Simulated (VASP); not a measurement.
The system is CdGaH5.

```
CELL_PARAMETERS angstrom
3.07324 0.00000 0.00000
0.00000 3.07324 0.00000
0.00000 0.00000 5.97824
ATOMIC_POSITIONS crystal
Cd 0.00000 0.00000 0.50000
Ga 0.50000 0.50000 0.00000
H 0.00000 0.00000 0.00000
H 0.50000 0.00000 0.73222
H 0.00000 0.50000 0.73222
H 0.50000 0.00000 0.26778
H 0.00000 0.50000 0.26778
```

| Quantity | Value |
| --- | --- |
| Program | VASP 6.6.1 |
| Task | relaxation of cell and atoms |
| Functional | r2SCAN |
| Dispersion | rVV10 |
| Potentials or basis | VASP PAW PBE potentials, release 64 (Cd, Ga_d, H) |
| Cutoff | 600 eV |
| k mesh | 8 × 8 × 4 |
| Occupations | fermi-dirac, width 0.03 eV |
| Spin | no spin polarisation |

At the start: pressure 1.2 GPa; volume 8.07 Å³/atom.

Q: Where does the relaxation end?

A: Over 10 steps the energy falls by 5.7 meV/atom and the volume is 8.41 Å³/atom (+4.2 %); space group P4/mmm (No. 123, to 0.1 Å) before and after.

The path:
```
step  energy change (eV)  largest force (eV/Å)  pressure (GPa)  volume (Å³)
   1              0.0000                0.0898            1.23        56.46
   2             -0.0045                0.1059            0.56        56.97
   3             -0.0084                0.1409           -0.74        58.03
   4             -0.0124                0.1482           -0.79        58.17
   5             -0.0240                0.1264           -0.94        58.58
   6             -0.0356                0.0499           -1.13        59.42
   7             -0.0362                0.0298           -1.16        59.65
   8             -0.0395                0.0173            0.28        58.65
   9             -0.0397                0.0086            0.01        58.82
  10             -0.0397                0.0078           -0.02        58.84
```

Final structure:
```
Cd Ga H
1.0
     3.08935    0.00000    0.00000
     0.00000    3.08935    0.00000
     0.00000    0.00000    6.16503
Cd Ga H
1 1 5
Direct
  0.00000 0.00000 0.50000
  0.50000 0.50000 0.00000
  0.00000 0.00000 0.00000
  0.50000 0.00000 0.71552
  0.00000 0.50000 0.71552
  0.50000 0.00000 0.28448
  0.00000 0.50000 0.28448
```

Caveat: the PAW data sets were made with another functional, which shifts forces and pressure a little.

The VASP run behind this (7 atoms in its input) needed 30 min (wall time) on one MPI rank of Intel Xeon Platinum 8488C (Sapphire Rapids). The command was `mpirun -np 1 vasp_std > vasp.out`. The host was shared, so the time is rough.
